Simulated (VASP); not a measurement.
# Cu (I4/mmm) in VASP: further runs

Runs on Cu. Level: r2SCAN. Tasks: single point.

Everything below comes from runs of VASP 6.6.1. Logs are shortened: lines on timing, memory, paths and dates and some standing lists are left out, and cuts for length are marked.

## 1. The cell of the first run

Symmetry: I4/mmm, No. 139, tetragonal system. Conventional cell: a = 2.866 Å, b = 2.866 Å, c = 2.711 Å, α = 90.00°, β = 90.00°, γ = 90.00°. Cu (site symmetry 4/mmm) has 14 Cu at 2.44 to 2.87 Å within 3.2 Å.

## 2. Single point, r2SCAN (11.13 Å³/atom)

POSCAR

```
Cu
1.0
   -1.4330669636      1.4330669636      1.3554816259
    1.4330669636     -1.4330669636      1.3554816259
    1.4330669636      1.4330669636     -1.3554816259
Cu
1
Direct
    0.0000000000      0.0000000000      0.0000000000
```

INCAR.step1

```
  PREC = Accurate
  ENCUT = 900
  ISMEAR = 0
  SIGMA = 0.1
  LREAL = False
  LASPH = True
  NELM = 120
  NBANDS = 16
  GGA = PE
  ALGO = Normal
  EDIFF = 1E-5
  LWAVE = True
  LCHARG = False
  GGA_COMPAT = False
```

INCAR.step2

```
  PREC = Accurate
  ENCUT = 900
  EDIFF = 1E-6
  ISMEAR = 0
  SIGMA = 0.1
  LREAL = False
  LASPH = True
  NELM = 120
  ALGO = Normal
  ISIF = 2
  LWAVE = False
  LCHARG = True
  METAGGA = R2SCAN
  LMIXTAU = True
  LELF = True
  LVHAR = True
  NBANDS = 16
  ISTART = 1
  GGA_COMPAT = False
```

KPOINTS

```
Automatic mesh
0
Gamma
  20 20 20
```

Potentials or basis: VASP PAW PBE potentials, release 64 (Cu_sv_GW).

Run with:

```sh
$ cat potpaw_PBE.64/Cu_sv_GW/POTCAR > POTCAR
$ cp INCAR.step1 INCAR
$ mpirun -np 1 vasp_std > vasp.out
$ cp INCAR.step2 INCAR
$ mpirun -np 1 vasp_std > vasp.out
```

OUTCAR:

```text
PREC = Accurate
   ENCUT = 900
   EDIFF = 1E-6
   ISMEAR = 0
   LREAL = False
   LASPH = True
   NELM = 120
   ISIF = 2
   METAGGA = R2SCAN
   ISTART = 1

 ion  position               nearest neighbor table
   1  0.000  0.000  0.000-

  LATTYP: Found a body centered tetragonal cell.
 ALAT       =     2.8661339272
 C/A-ratio  =     0.9458606334

  Lattice vectors:

 A1 = (  -1.4330669636,   1.4330669636,   1.3554816259)
 A2 = (   1.4330669636,  -1.4330669636,   1.3554816259)
 A3 = (   1.4330669636,   1.4330669636,  -1.3554816259)

Analysis of symmetry for initial positions (statically):
=====================================================================
 Subroutine PRICEL returns:
 Original cell was already a primitive cell.

 Routine SETGRP: Setting up the symmetry group for a
 body centered tetragonal supercell.

 Subroutine GETGRP returns: Found 16 space group operations
 (whereof 16 operations were pure point group operations)
 out of a pool of 16 trial point group operations.

The static configuration has the point symmetry D_4h.

Analysis of symmetry for dynamics (positions and initial velocities):
=====================================================================
 Subroutine PRICEL returns:
 Original cell was already a primitive cell.

 Routine SETGRP: Setting up the symmetry group for a
 body centered tetragonal supercell.

 Subroutine GETGRP returns: Found 16 space group operations
 (whereof 16 operations were pure point group operations)
 out of a pool of 16 trial point group operations.

The dynamic configuration has the point symmetry D_4h.

 Subroutine INISYM returns: Found 16 space group operations
 (whereof 16 operations are pure point group operations),
 and found     1 'primitive' translations

----------------------------------------------------------------------------------------

                                     Primitive cell

  volume of cell :      11.1349

  direct lattice vectors                    reciprocal lattice vectors
    -1.433066964  1.433066964  1.355481626     0.000000000  0.348902049  0.368872577
     1.433066964 -1.433066964  1.355481626     0.348902049  0.000000000  0.368872577
     1.433066964  1.433066964 -1.355481626     0.348902049  0.348902049  0.000000000

  length of vectors
     2.438173965  2.438173965  2.438173965     0.507739714  0.507739714  0.493422010

  position of ions in fractional coordinates (direct lattice)
     0.000000000  0.000000000  0.000000000

  ion indices of the primitive-cell ions
   primitive index   ion index
                 1           1

----------------------------------------------------------------------------------------

 KPOINTS: Automatic mesh

Automatic generation of k-mesh.
 Grid dimensions read from file:
 generate k-points for:   20   20   20

 Generating k-lattice:

  Cartesian coordinates                     Fractional coordinates (reciprocal lattice)
     0.000000000  0.017445102  0.018443629     0.050000000  0.000000000  0.000000000
     0.017445102  0.000000000  0.018443629     0.000000000  0.050000000  0.000000000
     0.017445102  0.017445102  0.000000000     0.000000000  0.000000000  0.050000000

  Length of vectors
     0.025386986  0.025386986  0.024671100

  Shift w.r.t. Gamma in fractional coordinates (k-lattice)
     0.000000000  0.000000000  0.000000000

 Subroutine IBZKPT returns following result:
 ===========================================

 Found    641 irreducible k-points:

 Following reciprocal coordinates:
            Coordinates               Weight
  0.000000  0.000000  0.000000      1.000000
  0.050000 -0.000000  0.000000      8.000000
  0.100000  0.000000 -0.000000      8.000000
  0.150000 -0.000000  0.000000      8.000000
  0.200000  0.000000 -0.000000      8.000000
  0.250000 -0.000000  0.000000      8.000000
[... 16 lines left out ...]
 -0.400000  0.050000  0.000000     16.000000
 -0.350000  0.050000 -0.000000     16.000000
 [... further k-points ...]
   k-points           NKPTS =    641   k-points in BZ     NKDIM =    641   number of bands    NBANDS=     16
   number of dos      NEDOS =    301   number of ions     NIONS =      1
   total plane-waves  NPLWV =  13824
   dimension x,y,z NGX =    24 NGY =   24 NGZ =   24
   dimension x,y,z NGXF=    48 NGYF=   48 NGZF=   48
   ions per type =               1
   NGX,Y,Z   is equivalent  to a cutoff of  16.36, 16.36, 16.36 a.u.
   NGXF,Y,Z  is equivalent  to a cutoff of  32.73, 32.73, 32.73 a.u.
 SYSTEM =  unknown system
   PREC   = accura    normal or accurate (medium, high low for compatibility)
   ISTART =      1    job   : 0-new  1-cont  2-samecut
   ICHARG =      0    charge: 1-file 2-atom 10-const
   ISPIN  =      1    spin polarized calculation?
   LNONCOLLINEAR =      F non collinear calculations
   LSORBIT =      F    spin-orbit coupling
   LASPH  =      T    aspherical Exc in radial PAW
   ENCUT  =  900.0 eV  66.15 Ry    8.13 a.u.   5.96  5.96  5.96*2*pi/ulx,y,z
   NELM   =    120;   NELMIN=  2; NELMDL=  0     # of ELM steps
   EDIFF  = 0.1E-05   stopping-criterion for ELM
   LREAL  =      F    real-space projection
   EDIFFG = 0.1E-04   stopping-criterion for IOM
   NSW    =      0    number of steps for IOM
   IBRION =     -1    ionic relax: 0-MD 1-quasi-New 2-CG
   NFREE  =      0    steps in history (QN), initial steepest desc. (CG)
   ISIF   =      2    stress and relaxation
   ISYM   =      2    0-nonsym 1-usesym 2-fastsym
   POTIM  = 0.5000    time-step for ionic-motion
   TEBEG  =    0.0;   TEEND  =   0.0 temperature during run
   PSTRESS=    0.0 pullay stress
   NELECT =      19.0000    total number of electrons
   NUPDOWN=      -1.0000    fix difference up-down
   EMIN   =  10.00;   EMAX   =-10.00  energy-range for DOS
   EFERMI =   0.00;   METHOD = LEGACY
   ISMEAR =     0;   SIGMA  =   0.10  broadening in eV -4-tet -1-fermi 0-gaus
   EFERMI_NEDOS =   21; number of points for ismear=-14 and -15
   IALGO  =     38    algorithm
   IMIX   =      4    mixing-type and parameters
     AMIX     =   0.40;   BMIX     =  1.00
     AMIX_MAG =   1.60;   BMIX_MAG =  1.00
  volume/ion in A,a.u.               =      11.13        75.14
  Fermi-wavevector in a.u.,A,eV,Ry     =   1.956278  3.696829 52.069800  3.827022
  Thomas-Fermi vector in A             =   2.982422
   LORBIT       =      0    0 simple, 1 ext, 2 COOP (PROOUT), +10 PAW based schemes
   METAGGA = R2SCAN    functional components
   LHFCALC =     F    Hartree Fock is set to
   AEXX    =    0.0000 exact exchange contribution
   IVDW    =     0    specifies the selected vdW correction
   LEPSILON=     F    determine dielectric tensor
   LRPA    =     F    only Hartree local field effects (RPA)
 non-spin polarized calculation
 Gauss-broadening in eV      SIGMA  =   0.10
  energy-cutoff  :      900.00
  volume of cell :       11.13
 maximum number of plane-waves:       698
   NGX = 11   NGY = 11   NGZ = 11

 number of electron      18.9999996 magnetization

 Free energy of the ion-electron system (eV)
  ---------------------------------------------------
  ext. energy  EPLUGINS =         0.00000000
  ---------------------------------------------------
  free energy    TOTEN  =       -10.86595323 eV

  energy without entropy =      -10.86378540  energy(sigma->0) =      -10.86486931

 E-fermi :   8.1157     XC(G=0): -14.9069

 val. band max:        8.1144636261   @ k =  -0.2500   0.4000   0.2000
 cond. band min:       8.1174288978   @ k =   0.5000   0.3000   0.0500
 fundamental gap:      0.0029652717
 Fermi energy:         8.1157181538

 k-point     1 :       0.0000    0.0000    0.0000
  band No.  band energies     occupation
      1    -108.4950      2.00000
      2     -64.2510      2.00000
      3     -64.2467      2.00000
      4     -64.2467      2.00000
      5      -2.0589      2.00000
      6       4.5825      2.00000
[... 8 lines left out ...]
     15      38.8489      0.00000
     16      39.0137      0.00000

 k-point     2 :       0.0500   -0.0000    0.0000
  band No.  band energies     occupation
      1    -108.4945      2.00000
      2     -64.2534      2.00000
      3     -64.2479      2.00000
      4     -64.2478      2.00000
      5      -1.9525      2.00000
      6       4.5915      2.00000
[... 8 lines left out ...]
     15      37.7949      0.00000
     16      38.1948      0.00000

 k-point     3 :       0.1000    0.0000   -0.0000
  band No.  band energies     occupation
      1    -108.4930      2.00000
      2     -64.2629      2.00000
      3     -64.2517      2.00000
      4     -64.2486      2.00000
      5      -1.6365      2.00000
      6       4.5774      2.00000
[... 8 lines left out ...]
     15      36.7682      0.00000
     16      37.9480      0.00000

 k-point     4 :       0.1500   -0.0000    0.0000
  band No.  band energies     occupation
      1    -108.4907      2.00000
      2     -64.2785      2.00000
      3     -64.2574      2.00000
      4     -64.2490      2.00000
      5      -1.1212      2.00000
      6       4.5026      2.00000
[... 8 lines left out ...]
     15      35.8881      0.00000
     16      38.3645      0.00000
[... 324 lines left out ...]
 k-point    22 :      -0.4500    0.0500    0.0000
  band No.  band energies     occupation
      1    -108.4749      2.00000
      2     -64.3816      2.00000
      3     -64.2966      2.00000
      4     -64.2518      2.00000
      5       2.5286      2.00000
      6       3.8877      2.00000
[... 8 lines left out ...]
     15      34.7509      0.00000
     16      44.4348      0.00000

 k-point    23 :      -0.4000    0.0500    0.0000
  band No.  band energies     occupation
      1    -108.4769      2.00000
      2     -64.3689      2.00000
      3     -64.2917      2.00000
      4     -64.2515      2.00000
      5       2.2624      2.00000
      6       3.9646      2.00000
[... 8 lines left out ...]
     15      34.9245      0.00000
     16      44.1275      0.00000

 k-point    24 :      -0.3500    0.0500   -0.0000
  band No.  band energies     occupation
      1    -108.4795      2.00000
      2     -64.3515      2.00000
      3     -64.2849      2.00000
      4     -64.2512      2.00000
      5       1.6888      2.00000
      6       4.0703      2.00000
[... 8 lines left out ...]
     15      35.2016      0.00000
     16      42.5067      0.00000

 [... further k-points ...]

------------------------ aborting loop because EDIFF is reached ----------------------------------------

  FORCE on cell =-STRESS in cart. coord.  units (eV):
  Direction    XX          YY          ZZ          XY          YZ          ZX
  --------------------------------------------------------------------------------------
  -------------------------------------------------------------------------------------
  Total        0.3002529      0.3002529      0.3124395      0.0000000      0.0000000      0.0000000
  in kB       43.2027293     43.2027293     44.9562398      0.0000000      0.0000000      0.0000000
  external PRESSURE =      43.7872328 kB  Pullay stress =       0.0000000 kB

 VOLUME and BASIS-vectors are now :
 -----------------------------------------------------------------------------
  energy-cutoff  :      900.00
  volume of cell :       11.13
      direct lattice vectors                 reciprocal lattice vectors
    -1.433066964  1.433066964  1.355481626     0.000000000  0.348902049  0.368872577
     1.433066964 -1.433066964  1.355481626     0.348902049  0.000000000  0.368872577
     1.433066964  1.433066964 -1.355481626     0.348902049  0.348902049  0.000000000

 POSITION                                       TOTAL-FORCE (eV/Angst)
 -----------------------------------------------------------------------------------
      0.00000      0.00000      0.00000         0.000000     -0.000000      0.000000
 -----------------------------------------------------------------------------------
    total drift:                                0.000000      0.000000     -0.000000

  FREE ENERGIE OF THE ION-ELECTRON SYSTEM (eV)
  ---------------------------------------------------
  free  energy   TOTEN  =       -10.8659532265 eV

  energy  without entropy=      -10.8637854020  energy(sigma->0) =      -10.86486931
```

Run time: 9.5 min. Hardware: 1 thread of Intel Xeon Platinum 8259CL at 2.50GHz (Skylake/Cascade Lake), shared host; peak memory 0.41 GiB.

Results:

| Quantity | Value |
| --- | --- |
| Free energy | -10.8660 eV |
| Pressure | 4.4 GPa |
| Band gap on the k mesh | zero (an odd number of electrons rules out a gap without spin polarisation) |

Stress tensor (GPa, compression positive):
```
4.32 0.00 0.00
0.00 4.32 0.00
0.00 0.00 4.50
```

Levels at points of the mesh, in eV from the Fermi level:
```
           k point  band 7  band 8  band 9  band 10  band 11  band 12  band 13  band 14
(0.00, 0.00, 0.00)   -3.29   -3.29   -2.42    -2.16    26.05    26.05    27.66    30.46
(0.50, 0.00, 0.00)   -2.30   -2.04   -1.43    -0.68     5.15    18.25    18.60    22.43
(0.50, 0.50, 0.00)   -2.49   -2.22   -1.47    -1.15     4.50    19.77    20.39    23.90
(0.50, 0.50, 0.50)   -1.65   -1.65   -1.58     8.10     8.10    10.43    13.86    14.68
```

Caveat: the cell stands under pressure; the PAW data sets were made with another functional, which shifts forces and pressure a little.

## 3. Single point, r2SCAN (biaxial strain in the a-b plane: -3.0 %)

POSCAR

```
Cu
1.0
    2.8085207489      0.0000000000      0.0000000000
    0.0000000000      2.8085207489      0.0000000000
    0.0000000000      0.0000000000      2.7879233534
Cu
2
Direct
    0.0000000000      0.0000000000      0.0000000000
    0.5000000000      0.5000000000      0.5000000000
```

INCAR.step1

```
SYSTEM = Cu
PREC = Accurate
ENCUT = 520
ISMEAR = 0
SIGMA = 0.1
LREAL = .False.
LASPH = .True.
NELM = 80
NBANDS = 18
GGA = PE
ALGO = Normal
EDIFF = 1E-4
LWAVE = .True.
LCHARG = .False.
```

INCAR.step2

```
SYSTEM = Cu
PREC = Accurate
ENCUT = 520
EDIFF = 1E-7
ISMEAR = 0
SIGMA = 0.1
LREAL = .False.
LASPH = .True.
NELM = 80
ALGO = Normal
ISIF = 2
LWAVE = .False.
LCHARG = .False.
METAGGA = R2SCAN
LMIXTAU = .True.
NBANDS = 18
ISTART = 1
```

KPOINTS

```
Automatic mesh
0
Gamma
  18 18 18
  0 0 0
```

Potentials or basis: VASP PAW PBE potentials, release 64 (Cu).

Run with:

```sh
$ cat potpaw_PBE.64/Cu/POTCAR > POTCAR
$ cp INCAR.step1 INCAR
$ mpirun -np 1 vasp_std > vasp.out
$ cp INCAR.step2 INCAR
$ mpirun -np 1 vasp_std > vasp.out
```

OUTCAR:

```text
SYSTEM = Cu
   PREC = Accurate
   ENCUT = 520
   EDIFF = 1E-7
   ISMEAR = 0
   LREAL = .False.
   LASPH = .True.
   NELM = 80
   ISIF = 2
   METAGGA = R2SCAN
   ISTART = 1

 ion  position               nearest neighbor table
   1  0.000  0.000  0.000-   2 2.43   2 2.43   2 2.43   2 2.43   2 2.43   2 2.43   2 2.43   2 2.43

   2  0.500  0.500  0.500-   1 2.43   1 2.43   1 2.43   1 2.43   1 2.43   1 2.43   1 2.43   1 2.43

  LATTYP: Found a simple tetragonal cell.
 ALAT       =     2.8085207489
 C/A-ratio  =     0.9926661053

  Lattice vectors:
[... 714 lines left out ...]

  FORCE on cell =-STRESS in cart. coord.  units (eV):
  Direction    XX          YY          ZZ          XY          YZ          ZX
  --------------------------------------------------------------------------------------
  -------------------------------------------------------------------------------------
  Total        1.1521460      1.1521460      1.1396110      0.0000000      0.0000000      0.0000000
  in kB       83.9425171     83.9425171     83.0292466      0.0000000      0.0000000      0.0000000
  external PRESSURE =      83.6380936 kB  Pullay stress =       0.0000000 kB

 VOLUME and BASIS-vectors are now :
 -----------------------------------------------------------------------------
  energy-cutoff  :      520.00
  volume of cell :       21.99
      direct lattice vectors                 reciprocal lattice vectors
     2.808520749  0.000000000  0.000000000     0.356059324  0.000000000  0.000000000
     0.000000000  2.808520749  0.000000000     0.000000000  0.356059324  0.000000000
     0.000000000  0.000000000  2.787923353     0.000000000  0.000000000  0.358689918

 POSITION                                       TOTAL-FORCE (eV/Angst)
 -----------------------------------------------------------------------------------
      0.00000      0.00000      0.00000         0.000000      0.000000      0.000000
      1.40426      1.40426      1.39396        -0.000000     -0.000000     -0.000000
 -----------------------------------------------------------------------------------
    total drift:                                0.000000      0.000000     -0.000000

  FREE ENERGIE OF THE ION-ELECTRON SYSTEM (eV)
  ---------------------------------------------------
  free  energy   TOTEN  =       -21.5550662551 eV

  energy  without entropy=      -21.5511532115  energy(sigma->0) =      -21.55310973
```

It took 3.4 min on 1 thread of Intel Xeon 6975P-C (Granite Rapids), shared host; peak memory 0.29 GiB.

Results:

```yaml
Free_energy: -21.5551 eV
Pressure: 8.4 GPa
Band_gap_on_the_k_mesh: zero (bands 11 and 12 overlap by 8.42 eV)
```

Stress tensor (GPa, compression positive):
```
8.39 0.00 0.00
0.00 8.39 0.00
0.00 0.00 8.30
```

Levels at points of the mesh, in eV from the Fermi level:
```tsv
k point	band 7	band 8	band 9	band 10	band 11	band 12	band 13	band 14	band 15	band 16
(0.00, 0.00, 0.00)	-2.36	-2.33	-1.69	-1.69	-1.68	8.89	8.89	9.20	14.45	14.60
(0.50, 0.00, 0.00)	-3.11	-3.11	-2.58	-2.58	-1.43	-1.43	15.86	15.86	16.15	16.15
(0.50, 0.50, 0.00)	-2.23	-2.23	-1.50	-1.50	-0.85	-0.85	4.93	4.93	19.00	19.00
(0.00, 0.00, 0.50)	-3.14	-3.14	-2.59	-2.59	-1.37	-1.37	15.95	15.95	15.95	15.95
(0.50, 0.00, 0.50)	-2.21	-2.21	-1.49	-1.49	-0.79	-0.79	5.02	5.02	18.80	18.80
(0.50, 0.50, 0.50)	-2.20	-2.20	-2.18	-2.18	6.98	6.98	7.04	7.04	7.04	7.04
```

Caveat: the cell differs from its parent crystal (biaxial strain in the a-b plane: -3.0 %); the cell stands under pressure; the PAW data sets were made with another functional, which shifts forces and pressure a little.

(Continued in part 2 of 2.)
